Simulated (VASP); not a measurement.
Ca2Sc, 6 atoms in the cell. It takes space group Fd-3m (No. 227, cubic). Conventional cell: a = 8.486 Å, b = 8.486 Å, c = 8.486 Å, α = 90.00°, β = 90.00°, γ = 90.00°. Within 4.0 Å of Ca (site symmetry -3m) lie 6 Ca at 3.00 Å and 6 Sc at 3.52 Å. Within 4.6 Å of Sc (site symmetry -43m) lie 12 Ca at 3.52 Å and 4 Sc at 3.67 Å. 

```yaml
Program: VASP 6.6.1
Task: single point
Functional: PBE
Potentials_or_basis: VASP PAW PBE potentials, release 64 (Ca_sv, Sc_sv)
Cutoff: 520 eV
k_mesh: 4 × 4 × 4
Occupations: gaussian, width 0.1 eV
Spin: no spin polarisation
Dipole_correction: no
Further_INCAR_settings: ALGO = Normal; EDIFF = 1e-06; NBANDS = 40
```

Potentials or basis: VASP PAW PBE potentials, release 64 (Ca_sv, Sc_sv).

Run with:

```console
$ cat potpaw_PBE.64/Ca_sv/POTCAR potpaw_PBE.64/Sc_sv/POTCAR > POTCAR
$ mpirun -np 1 vasp_std > vasp.out
```

Hardware: 1 thread of Intel(R) Xeon(R) Platinum 8259CL CPU @ 2.50GHz (Skylake/Cascade Lake), on a shared host.

Question: How long does it take, and how much memory?

Answer: It took 120 s on 1 thread of Intel(R) Xeon(R) Platinum 8259CL CPU @ 2.50GHz (Skylake/Cascade Lake), on a shared host, peak memory 0.32 GiB. Counts: scf iterations 15, k points 8.
